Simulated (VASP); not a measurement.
# MgPb2N2 (C2/m) in VASP: notebook

Runs on MgPb2N2. Level: LDA. Tasks: single point.

Program: VASP 6.6.1. These are calculated values, not measurements. Logs are shortened: lines on timing, memory, paths and dates and some standing lists are left out, and cuts for length are marked.

### Step 1. The cell of the first run

The structure is monoclinic, space group C2/m (No. 12). Conventional cell: a = 5.877 Å, b = 3.392 Å, c = 9.239 Å, α = 90.00°, β = 93.44°, γ = 90.00°. Within 3.0 Å of Mg (site symmetry 2/m) lie 6 N at 2.27 to 2.37 Å. Within 3.1 Å of Pb (site symmetry m) lie 3 N at 2.32 to 2.42 Å. N (site symmetry m) has 3 Mg at 2.27 to 2.37 Å and 3 Pb at 2.32 to 2.42 Å within 3.0 Å.

### Step 2. Single point, LDA (strain -0.0600 x Voigt [0, 0, 0, 1, 0, 0])

Contents of INCAR:

```
SYSTEM = MgPb2N2
  PREC = Accurate
  ENCUT = 520
  EDIFF = 1E-6
  ISMEAR = 0
  SIGMA = 0.05
  LREAL = .FALSE.
  LASPH = .TRUE.
  NELM = 100
  ALGO = Normal
  ISIF = 2
  LWAVE = .FALSE.
  LCHARG = .FALSE.
  GGA = CA
  NBANDS = 28
```

Contents of KPOINTS:

```
regular mesh
0
G
  9 9 4
  0 0 0
```

Contents of POSCAR:

```
MgPb2N2
1.0
    3.3917442120      0.0000000000      0.0000000000
   -1.6958721060      2.9373366507     -0.0881200995
    0.0000000000     -0.2770488009      9.2349600287
Mg Pb N
1 2 2
Direct
    0.0000000000      0.0000000000      0.0000000000
    0.6666666667      0.3333333333      0.2865500000
    0.3333333333      0.6666666667      0.7134500000
    0.6666666667      0.3333333333      0.8618210000
    0.3333333333      0.6666666667      0.1381790000
```

Potentials or basis: VASP PAW LDA potentials, release 64 (Mg, Pb_d, N).

The run is started by

```sh
> cat potpaw_LDA.64/Mg/POTCAR potpaw_LDA.64/Pb_d/POTCAR potpaw_LDA.64/N/POTCAR > POTCAR
> mpirun -np 1 vasp_std > vasp.out
```

OUTCAR:

```text
SYSTEM = MgPb2N2
   PREC = Accurate
   ENCUT = 520
   EDIFF = 1E-6
   ISMEAR = 0
   LREAL = .FALSE.
   LASPH = .TRUE.
   NELM = 100
   ISIF = 2
   GGA = CA

 ion  position               nearest neighbor table
   1  0.000  0.000  0.000-   5 2.27   4 2.27   5 2.37   4 2.37   4 2.37   5 2.37   2 3.25   3 3.25
                             3 3.25   2 3.25   2 3.39   3 3.39
   2  0.667  0.333  0.287-   5 2.32   5 2.42   5 2.42   1 3.25   1 3.25   1 3.39
   3  0.333  0.667  0.713-   4 2.32   4 2.42   4 2.42   1 3.25   1 3.25   1 3.39
   4  0.667  0.333  0.862-   1 2.27   3 2.32   1 2.37   1 2.37   3 2.42   3 2.42
   5  0.333  0.667  0.138-   1 2.27   2 2.32   1 2.37   1 2.37   2 2.42   2 2.42

  LATTYP: Found a base centered monoclinic cell.
 ALAT       =     5.8773163098
 B/A-ratio  =     0.5770906368
 C/A-ratio  =     1.5719955059
 COS(beta)  =    -0.0599460486

  Lattice vectors:

 A1 = (   1.6958721060,   2.9373366507,  -0.0881200995)
 A2 = (  -1.6958721060,   2.9373366507,  -0.0881200995)
 A3 = (   0.0000000000,  -0.2770488009,   9.2349600287)

Analysis of symmetry for initial positions (statically):
=====================================================================
 Subroutine PRICEL returns:
 Original cell was already a primitive cell.

 Routine SETGRP: Setting up the symmetry group for a
 base centered monoclinic supercell.

 Subroutine GETGRP returns: Found  4 space group operations
 (whereof  4 operations were pure point group operations)
 out of a pool of  4 trial point group operations.

The static configuration has the point symmetry C_2h.

Analysis of symmetry for dynamics (positions and initial velocities):
=====================================================================
 Subroutine PRICEL returns:
 Original cell was already a primitive cell.

 Routine SETGRP: Setting up the symmetry group for a
 base centered monoclinic supercell.

 Subroutine GETGRP returns: Found  4 space group operations
 (whereof  4 operations were pure point group operations)
 out of a pool of  4 trial point group operations.

The dynamic configuration has the point symmetry C_2h.

 Subroutine INISYM returns: Found  4 space group operations
 (whereof  4 operations are pure point group operations),
 and found     1 'primitive' translations

----------------------------------------------------------------------------------------

                                     Primitive cell

  volume of cell :      91.9223

  direct lattice vectors                    reciprocal lattice vectors
     3.391744212  0.000000000  0.000000000     0.294833554  0.170375570  0.005111267
    -1.695872106  2.937336651 -0.088120099     0.000000000  0.340751139  0.010222534
     0.000000000 -0.277048801  9.234960029     0.000000000  0.003251451  0.108381716

  length of vectors
     3.391744212  3.392888733  9.239114826     0.340559517  0.340904443  0.108430476

  position of ions in fractional coordinates (direct lattice)
     0.000000000  0.000000000  0.000000000
     0.666666667  0.333333333  0.286550000
     0.333333333  0.666666667  0.713450000
     0.666666667  0.333333333  0.861821000
     0.333333333  0.666666667  0.138179000

  ion indices of the primitive-cell ions
   primitive index   ion index
                 1           1
                 2           2
                 3           3
                 4           4
                 5           5

----------------------------------------------------------------------------------------

 KPOINTS: regular mesh

Automatic generation of k-mesh.
 Grid dimensions read from file:
 generate k-points for:    9    9    4

 Generating k-lattice:

  Cartesian coordinates                     Fractional coordinates (reciprocal lattice)
     0.032759284  0.018930619  0.000567919     0.111111111  0.000000000  0.000000000
     0.000000000  0.037861238  0.001135837     0.000000000  0.111111111  0.000000000
     0.000000000  0.000812863  0.027095429     0.000000000  0.000000000  0.250000000

  Length of vectors
     0.037839946  0.037878271  0.027107619

  Shift w.r.t. Gamma in fractional coordinates (k-lattice)
     0.000000000  0.000000000  0.000000000

 Subroutine IBZKPT returns following result:
 ===========================================

 Found     95 irreducible k-points:

 Following reciprocal coordinates:
            Coordinates               Weight
  0.000000  0.000000  0.000000      1.000000
  0.111111 -0.000000  0.000000      4.000000
  0.222222  0.000000  0.000000      4.000000
  0.333333 -0.000000  0.000000      4.000000
  0.444444  0.000000  0.000000      4.000000
  0.000000  0.111111  0.000000      2.000000
[... 16 lines left out ...]
  0.333333  0.333333  0.000000      2.000000
  0.000000  0.444444  0.000000      2.000000
 [... further k-points ...]
   k-points           NKPTS =     95   k-points in BZ     NKDIM =     95   number of bands    NBANDS=     28
   number of dos      NEDOS =    301   number of ions     NIONS =      5
   total plane-waves  NPLWV =  54880
   dimension x,y,z NGX =    28 NGY =   28 NGZ =   70
   dimension x,y,z NGXF=    56 NGYF=   56 NGZF=  140
   ions per type =               1   2   2
   NGX,Y,Z   is equivalent  to a cutoff of  13.72, 13.72, 12.60 a.u.
   NGXF,Y,Z  is equivalent  to a cutoff of  27.45, 27.44, 25.19 a.u.
 SYSTEM =  MgPb2N2
   PREC   = accura    normal or accurate (medium, high low for compatibility)
   ISTART =      0    job   : 0-new  1-cont  2-samecut
   ICHARG =      2    charge: 1-file 2-atom 10-const
   ISPIN  =      1    spin polarized calculation?
   LNONCOLLINEAR =      F non collinear calculations
   LSORBIT =      F    spin-orbit coupling
   LASPH  =      T    aspherical Exc in radial PAW
   ENCUT  =  520.0 eV  38.22 Ry    6.18 a.u.   6.31  6.31 17.18*2*pi/ulx,y,z
   NELM   =    100;   NELMIN=  2; NELMDL= -5     # of ELM steps
   EDIFF  = 0.1E-05   stopping-criterion for ELM
   LREAL  =      F    real-space projection
   EDIFFG = 0.1E-04   stopping-criterion for IOM
   NSW    =      0    number of steps for IOM
   IBRION =     -1    ionic relax: 0-MD 1-quasi-New 2-CG
   NFREE  =      0    steps in history (QN), initial steepest desc. (CG)
   ISIF   =      2    stress and relaxation
   ISYM   =      2    0-nonsym 1-usesym 2-fastsym
   POTIM  = 0.5000    time-step for ionic-motion
   TEBEG  =    0.0;   TEEND  =   0.0 temperature during run
   PSTRESS=    0.0 pullay stress
   NELECT =      40.0000    total number of electrons
   NUPDOWN=      -1.0000    fix difference up-down
   EMIN   =  10.00;   EMAX   =-10.00  energy-range for DOS
   EFERMI =   0.00;   METHOD = LEGACY
   ISMEAR =     0;   SIGMA  =   0.05  broadening in eV -4-tet -1-fermi 0-gaus
   EFERMI_NEDOS =   21; number of points for ismear=-14 and -15
   IALGO  =     38    algorithm
   IMIX   =      4    mixing-type and parameters
     AMIX     =   0.40;   BMIX     =  1.00
     AMIX_MAG =   1.60;   BMIX_MAG =  1.00
  volume/ion in A,a.u.               =      18.38       124.06
  Fermi-wavevector in a.u.,A,eV,Ry     =   1.240570  2.344337 20.939551  1.539014
  Thomas-Fermi vector in A             =   2.375005
   LORBIT       =      0    0 simple, 1 ext, 2 COOP (PROOUT), +10 PAW based schemes
   GGA     = CA    functional components
   LHFCALC =     F    Hartree Fock is set to
   AEXX    =    0.0000 exact exchange contribution
   IVDW    =     0    specifies the selected vdW correction
   LEPSILON=     F    determine dielectric tensor
   LRPA    =     F    only Hartree local field effects (RPA)
 non-spin polarized calculation
 Gauss-broadening in eV      SIGMA  =   0.05
  energy-cutoff  :      520.00
  volume of cell :       91.92
 maximum number of plane-waves:      2493
 NGX is ok and might be reduce to    28
   NGX = 13   NGY = 13   NGZ = 35

 number of electron      39.9999998 magnetization

 Free energy of the ion-electron system (eV)
  ---------------------------------------------------
  ext. energy  EPLUGINS =         0.00000000
  ---------------------------------------------------
  free energy    TOTEN  =       -28.71701740 eV

  energy without entropy =      -28.71701740  energy(sigma->0) =      -28.71701740

 E-fermi :   5.6893     XC(G=0): -10.4532

 val. band max:        5.4773504583   @ k =   0.0000   0.0000   0.0000
 cond. band min:       6.0830930154   @ k =   0.0000   0.0000   0.0000
 fundamental gap:      0.6057425572
 Fermi energy:         5.6892849693

 k-point     1 :       0.0000    0.0000    0.0000
  band No.  band energies     occupation
      1     -11.0906      2.00000
      2     -11.0906      2.00000
      3     -11.0811      2.00000
      4     -11.0801      2.00000
      5     -11.0602      2.00000
      6     -11.0545      2.00000
[... 20 lines left out ...]
     27      13.4378      0.00000
     28      14.8758      0.00000

 k-point     2 :       0.1111   -0.0000    0.0000
  band No.  band energies     occupation
      1     -11.1215      2.00000
      2     -11.1192      2.00000
      3     -11.0493      2.00000
      4     -11.0491      2.00000
      5     -11.0214      2.00000
      6     -11.0138      2.00000
[... 20 lines left out ...]
     27      13.1725      0.00000
     28      14.8348      0.00000

 k-point     3 :       0.2222    0.0000    0.0000
  band No.  band energies     occupation
      1     -11.2186      2.00000
      2     -11.2115      2.00000
      3     -10.9758      2.00000
      4     -10.9701      2.00000
      5     -10.9477      2.00000
      6     -10.9451      2.00000
[... 20 lines left out ...]
     27      13.1543      0.00000
     28      14.0734      0.00000

 k-point     4 :       0.3333   -0.0000    0.0000
  band No.  band energies     occupation
      1     -11.3295      2.00000
      2     -11.3216      2.00000
      3     -11.0439      2.00000
      4     -11.0355      2.00000
      5     -10.8631      2.00000
      6     -10.8564      2.00000
[... 20 lines left out ...]
     27      12.8915      0.00000
     28      13.3940      0.00000

 k-point     5 :       0.4444    0.0000    0.0000
  band No.  band energies     occupation
      1     -11.3978      2.00000
      2     -11.3937      2.00000
      3     -11.0870      2.00000
      4     -11.0775      2.00000
      5     -10.8657      2.00000
      6     -10.8572      2.00000
[... 20 lines left out ...]
     27      12.1995      0.00000
     28      13.7492      0.00000

 k-point     6 :       0.0000    0.1111    0.0000
  band No.  band energies     occupation
      1     -11.1296      2.00000
      2     -11.1265      2.00000
      3     -11.0415      2.00000
      4     -11.0406      2.00000
      5     -11.0206      2.00000
      6     -11.0134      2.00000
[... 463 lines left out ...]
      5     -10.8853      2.00000
      6     -10.8760      2.00000
[... 20 lines left out ...]
     27      12.6345      0.00000
     28      13.3906      0.00000

 k-point    22 :       0.2222    0.3333    0.0000
  band No.  band energies     occupation
      1     -11.3298      2.00000
      2     -11.3252      2.00000
      3     -11.0194      2.00000
      4     -11.0135      2.00000
      5     -10.9326      2.00000
      6     -10.9197      2.00000
[... 20 lines left out ...]
     27      12.7378      0.00000
     28      13.2926      0.00000

 k-point    23 :       0.3333    0.3333    0.0000
  band No.  band energies     occupation
      1     -11.3010      2.00000
      2     -11.2989      2.00000
      3     -10.9696      2.00000
      4     -10.9544      2.00000
      5     -10.9227      2.00000
      6     -10.9203      2.00000
[... 20 lines left out ...]
     27      12.9403      0.00000
     28      13.1788      0.00000

 k-point    24 :       0.0000    0.4444    0.0000
  band No.  band energies     occupation
      1     -11.4109      2.00000
      2     -11.4071      2.00000
      3     -11.1050      2.00000
      4     -11.0970      2.00000
      5     -10.8684      2.00000
      6     -10.8592      2.00000
[... 20 lines left out ...]
     27      12.0827      0.00000
     28      13.3235      0.00000

 [... further k-points ...]

------------------------ aborting loop because EDIFF is reached ----------------------------------------

  FORCE on cell =-STRESS in cart. coord.  units (eV):
  Direction    XX          YY          ZZ          XY          YZ          ZX
  --------------------------------------------------------------------------------------
  -------------------------------------------------------------------------------------
  Total       -3.2915065     -4.1730041     -2.9126252      0.0000000      1.4182309      0.0000000
  in kB      -57.3699546    -72.7341879    -50.7661687      0.0000000     24.7193326      0.0000000
  external PRESSURE =     -60.2901038 kB  Pullay stress =       0.0000000 kB

 VOLUME and BASIS-vectors are now :
 -----------------------------------------------------------------------------
  energy-cutoff  :      520.00
  volume of cell :       91.92
      direct lattice vectors                 reciprocal lattice vectors
     3.391744212  0.000000000  0.000000000     0.294833554  0.170375570  0.005111267
    -1.695872106  2.937336651 -0.088120099     0.000000000  0.340751139  0.010222534
     0.000000000 -0.277048801  9.234960029     0.000000000  0.003251451  0.108381716

 POSITION                                       TOTAL-FORCE (eV/Angst)
 -----------------------------------------------------------------------------------
      0.00000      0.00000      0.00000        -0.000000     -0.000000      0.000000
      1.69587      0.89972      2.61690        -0.000000      0.303651     -0.485988
     -0.00000      1.76056      6.52994         0.000000     -0.303651      0.485988
      1.69587      0.74035      7.92951         0.000000      0.157819     -0.213143
     -0.00000      1.91994      1.21733         0.000000     -0.157819      0.213143
 -----------------------------------------------------------------------------------
    total drift:                                0.000000     -0.000000     -0.000000

  FREE ENERGIE OF THE ION-ELECTRON SYSTEM (eV)
  ---------------------------------------------------
  free  energy   TOTEN  =       -28.7170173980 eV

  energy  without entropy=      -28.7170173980  energy(sigma->0) =      -28.71701740
```

Wall time 2.4 min (1 thread of AMD EPYC 9R45 (Zen 5), shared host); peak memory 0.32 GiB.

Results:

```
Free energy            : -28.7170 eV
Pressure               : -6.0 GPa
Largest force          : 0.573 eV/Å
Band gap on the k mesh : 0.61 eV
```

Forces in eV/Å, atoms in the order of the input:
```
Mg   0.000  0.000  0.000
Pb   0.000  0.304 -0.486
Pb   0.000 -0.304  0.486
N    0.000  0.158 -0.213
N    0.000 -0.158  0.213
```

Stress tensor (GPa, compression positive):
```
-5.74  0.00  0.00
 0.00 -7.27  2.47
 0.00  2.47 -5.08
```

Caveat: the cell differs from its parent crystal (strain -0.0600 x Voigt [0, 0, 0, 1, 0, 0]); the cell stands under tension; spin-orbit coupling is left out, which moves the levels of the heavy elements. A k mesh can miss the band edges.

### Step 3. Single point, LDA (strain +0.0600 x Voigt [0, 0, 0, 1, 0, 0])

Contents of INCAR:

```
SYSTEM = MgPb2N2
PREC     = Accurate       ! precision mode
ENCUT    = 520            ! plane-wave cutoff, eV
EDIFF    = 1E-6           ! SCF threshold, eV
ISMEAR   = 0              ! smearing method
SIGMA    = 0.05           ! smearing width, eV
LREAL    = .FALSE.        ! projectors in reciprocal space
LASPH    = .TRUE.         ! aspherical terms in the spheres
NELM     = 100            ! most SCF steps
ALGO     = Normal         ! electronic algorithm
ISIF     = 2              ! what is computed and relaxed
LWAVE    = .FALSE.        ! write WAVECAR
LCHARG   = .FALSE.        ! write CHGCAR
GGA      = CA             ! functional
NBANDS   = 28             ! bands
```

Contents of KPOINTS:

```
Automatic mesh
0
G
  9 9 4
  0 0 0
```

Changes to POSCAR since step 2:

```diff
@@ -3,4 +3,4 @@
     3.3917442120      0.0000000000      0.0000000000
-   -1.6958721060      2.9373366507     -0.0881200995
-    0.0000000000     -0.2770488009      9.2349600287
+   -1.6958721060      2.9373366507      0.0881200995
+    0.0000000000      0.2770488009      9.2349600287
 Mg Pb N
```

Potentials or basis: VASP PAW LDA potentials, release 64 (Mg, Pb_d, N).

The run is started by

```sh
> cat potpaw_LDA.64/Mg/POTCAR potpaw_LDA.64/Pb_d/POTCAR potpaw_LDA.64/N/POTCAR > POTCAR
> mpirun -np 1 vasp_std > vasp.out
```

Wall time 3.2 min (1 thread of AMD EPYC 9R45 (Zen 5), shared host); peak memory 0.32 GiB.

It converged, with:

| Item | Value |
| --- | --- |
| Free energy | -28.7174 eV |
| Pressure | -6.0 GPa |
| Largest force | 0.559 eV/Å |
| Band gap on the k mesh | 0.59 eV (least direct gap 0.61 eV) |

Forces on the atoms (eV/Å):
```
Mg   0.000  0.000  0.000
Pb   0.000 -0.274 -0.487
Pb   0.000  0.274  0.487
N    0.000 -0.119 -0.215
N    0.000  0.119  0.215
```

Stress tensor (GPa, compression positive):
```
-7.45  0.00  0.00
 0.00 -5.60 -2.41
 0.00 -2.41 -5.06
```

Levels at points of the mesh, in eV from the valence-band top:
| k point | band 17 | band 18 | band 19 | band 20 | band 21 | band 22 | band 23 | band 24 |
| --- | --- | --- | --- | --- | --- | --- | --- | --- |
| (0.00, 0.00, 0.00) | -0.91 | -0.82 | -0.52 | 0.00 | 0.61 | 2.71 | 7.01 | 7.49 |
| (0.00, 0.00, 0.50) | -1.07 | -0.91 | -0.82 | -0.52 | 1.65 | 2.50 | 6.98 | 7.31 |

Caveat: the cell differs from its parent crystal (strain +0.0600 x Voigt [0, 0, 0, 1, 0, 0]); the cell stands under tension; spin-orbit coupling is left out, which moves the levels of the heavy elements. A k mesh can miss the band edges.

### Step 4. Single point, LDA (strain -0.0450 x Voigt [0, 0, 0, 1, 0, 0])

Contents of INCAR:

```
PREC = Accurate
ENCUT = 520
EDIFF = 1E-6
ISMEAR = 0
SIGMA = 0.05
LREAL = False
LASPH = True
NELM = 100
ALGO = Normal
ISIF = 2
LWAVE = False
LCHARG = False
GGA = CA
NBANDS = 28
```

Contents of KPOINTS:

```
Automatic mesh
0
Gamma
  9 9 4
```

Changes to POSCAR since step 3:

```diff
@@ -3,4 +3,4 @@
     3.3917442120      0.0000000000      0.0000000000
-   -1.6958721060      2.9373366507      0.0881200995
-    0.0000000000      0.2770488009      9.2349600287
+   -1.6958721060      2.9373366507     -0.0660900746
+    0.0000000000     -0.2077866006      9.2349600287
 Mg Pb N
```

The run is started by

```sh
> cat potpaw_LDA.64/Mg/POTCAR potpaw_LDA.64/Pb_d/POTCAR potpaw_LDA.64/N/POTCAR > POTCAR
> mpirun -np 1 vasp_std > vasp.out
```

It took 2.8 min on 1 thread of AMD EPYC 9R45 (Zen 5), shared host; peak memory 0.31 GiB.

Results (log left out):

- Free energy: -28.7342 eV
- Pressure: -6.2 GPa
- Largest force: 0.559 eV/Å
- Band gap on the k mesh: 0.61 eV

Forces on the atoms (eV/Å):
```
Mg   0.000  0.000  0.000
Pb   0.000  0.224 -0.513
Pb   0.000 -0.224  0.513
N    0.000  0.114 -0.223
N    0.000 -0.114  0.223
```

Stress tensor (GPa, compression positive):
```
-6.01  0.00  0.00
 0.00 -7.21  1.84
 0.00  1.84 -5.28
```

Levels at points of the mesh, in eV from the valence-band top:
```
           k point  band 18  band 19  band 20  band 21  band 22  band 23
(0.00, 0.00, 0.00)    -0.77    -0.55     0.00     0.61     2.71     7.03
(0.00, 0.00, 0.50)    -0.92    -0.77    -0.55     1.65     2.50     6.97
```

Caveat: the cell differs from its parent crystal (strain -0.0450 x Voigt [0, 0, 0, 1, 0, 0]); the cell stands under tension; spin-orbit coupling is left out, which moves the levels of the heavy elements. A k mesh can miss the band edges.

### Step 5. Overview

```csv
cell,gap on the mesh (eV),pressure (GPa),largest force (eV/Å)
"a = 3.392, b = 3.393, c = 9.239 Å, angles 93.0, 90.0, 120.0°, 5 atoms",0.61,-6.0,0.57
"a = 3.392, b = 3.393, c = 9.239 Å, angles 87.0, 90.0, 120.0°, 5 atoms",0.59,-6.0,0.56
"a = 3.392, b = 3.392, c = 9.237 Å, angles 92.2, 90.0, 120.0°, 5 atoms",0.61,-6.2,0.56
```

Alike in all rows: task single point; level LDA; potentials or basis VASP PAW LDA potentials, release 64 (Mg, Pb_d, N); no spin polarisation; k mesh 9 × 9 × 4; cutoff (eV) 520; smearing gaussian 0.05 eV.

Caveats: the cell stands under tension; spin-orbit coupling is left out, which moves the levels of the heavy elements.

Absolute energies hang on the potentials; compare differences alone.
